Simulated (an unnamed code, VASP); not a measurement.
# K in VASP and in the unnamed code

The input INCAR:

```
SYSTEM = K
  ALGO = Fast
  EDIFF = 1E-6
  ENCUT = 520
  GGA = PS
  ISIF = 2
  ISMEAR = 0
  LASPH = .True.
  LCHARG = .False.
  LREAL = .False.
  LWAVE = .False.
  NBANDS = 10
  NELM = 100
  PREC = Accurate
  SIGMA = 0.1
```

KPOINTS

```
k-points
0
Gamma
  10 10 10
  0 0 0
```

Contents of POSCAR:

```
K
1.0
    4.1656518275      0.0043104395     -0.0043104395
    0.0043104395      4.2303084199     -0.0266816204
   -0.0043104395     -0.0266816204      4.2303084199
K
1
Direct
    0.0000000000      0.0000000000      0.0000000000
```

Input for the unnamed code:

```yaml
crystal:
  lattice:
    - [4.1656518275, 0.0043104395, -0.0043104395]
    - [0.0043104395, 4.2303084199, -0.0266816204]
    - [-0.0043104395, -0.0266816204, 4.2303084199]
  atoms:
    - { symbol: K, position: [0.0, 0.0, 0.0] }
basis:
  ecutwfc: 420
kpoints:
  mp_grid: { grid: [10, 10, 10] }
hamiltonian:
  xc: pbesol
scf:
  occupations: { method: gaussian, width: 0.1 }
output:
  forces: true
  stress: true
  eigenvalues: true
```

Alike in both runs: task single point; functional PBEsol; k mesh 10 × 10 × 10; occupations gaussian, width 0.1 eV; no spin polarisation.

|  | VASP | unnamed code |
| --- | --- | --- |
| version | VASP 6.6.1 | unnamed code |
| potentials or method | VASP PAW PBE potentials, release 64 (K_sv), cutoff 520 eV | scalar-relativistic, plane waves, PAW |
| valence electrons in the cell | 9 | 9 |

|  | VASP | unnamed code | unnamed code less VASP |
| --- | --- | --- | --- |
| gap on the k mesh at the Fermi level (eV) | none | none | - |
| pressure (GPa) | 0.0 | 0.1 | +0.01 |
| traceless stress, the component that is largest in VASP (GPa) | 0.09 | 0.09 | 0.000 |

VASP's potentials were made for PBE, not for PBEsol. A gap of «none» marks a metal or a gap that the smearing closes.

Time and hardware:

- unnamed code: 14 s of wall time on 1 thread (processor not recorded), started by `dft run input.yaml --threads 1 --pin off --max-ram 1331MiB --backend cpu --events-out ev --progress --plain --runs-dir out`.

Each time is that of a single run on a shared host, so it is rough. A time includes anything else that the run computed. The unnamed code was a development build. These times show the scale of the cost.
